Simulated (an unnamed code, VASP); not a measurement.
One calculation of Os, two programs

The input INCAR:

```
  PREC = Accurate
  ENCUT = 520
  EDIFF = 1E-6
  ISMEAR = -1
  SIGMA = 0.1
  LREAL = F
  LASPH = T
  NELM = 80
  ALGO = Normal
  ISIF = 2
  LWAVE = F
  LCHARG = F
  GGA = RE
  NBANDS = 15
```

The input KPOINTS:

```
Automatic mesh
0
Gamma
  21 21 12
```

The input POSCAR:

```
Os
1.0
    2.7253548243      0.0000000000      0.0000000000
   -1.3626774121      2.3602265122      0.0000000000
    0.0000000000      0.0000000000      4.2940160854
Os
2
Direct
    0.3333333333      0.6666666667      0.2500000000
    0.6666666667      0.3333333333      0.7500000000
```

Input for the unnamed code:

```yaml
crystal:
  lattice:
    - [2.7253548242, 0.0, 0.0]
    - [-1.3626774121, 2.3602265121, 0.0]
    - [0.0, 0.0, 4.2940160852]
  atoms:
    - { symbol: Os, position: [0.3333333333, 0.6666666667, 0.25] }
    - { symbol: Os, position: [0.6666666667, 0.3333333333, 0.75] }
hamiltonian:
  xc: revpbe
  pseudopotentials:
    kind: paw
    paw:
      Os: "pseudopotentials/Os.paw"
basis:
  ecutwfc: 420
  fft_grid_basis: typed
kpoints:
  mp_grid: { grid: [21, 21, 12], shift: [0, 0, 0] }
magnetization:
  spin_polarized: false
scf:
  occupations: { method: fermi_dirac, width: 0.1 }
output:
  stress: true
```

Alike in both runs: task single point; functional revPBE; k mesh 21 × 21 × 12; occupations fermi-dirac, width 0.1 eV; no spin polarisation.

|  | VASP | unnamed code |
| --- | --- | --- |
| version | VASP 6.6.1 | unnamed code |
| potentials or method | VASP PAW PBE potentials, release 64 (Os) | plane waves (420 eV) with PAW, scalar-relativistic |
| plane-wave cutoff (eV) | 520 | 420 |
| valence electrons in the cell | 16 | 32 |

|  | VASP | unnamed code | unnamed code less VASP |
| --- | --- | --- | --- |
| pressure (GPa) | 17.4 | 17.5 | +0.05 |
| traceless stress, the component that is largest in VASP (GPa) | 1.39 | 1.48 | +0.096 |

VASP's potentials were made for PBE, not for revPBE. VASP's potentials hold 16 valence electrons a cell and the unnamed code's 32, so a difference there can come from the potentials and not from the codes.

Spin-orbit coupling is off throughout.
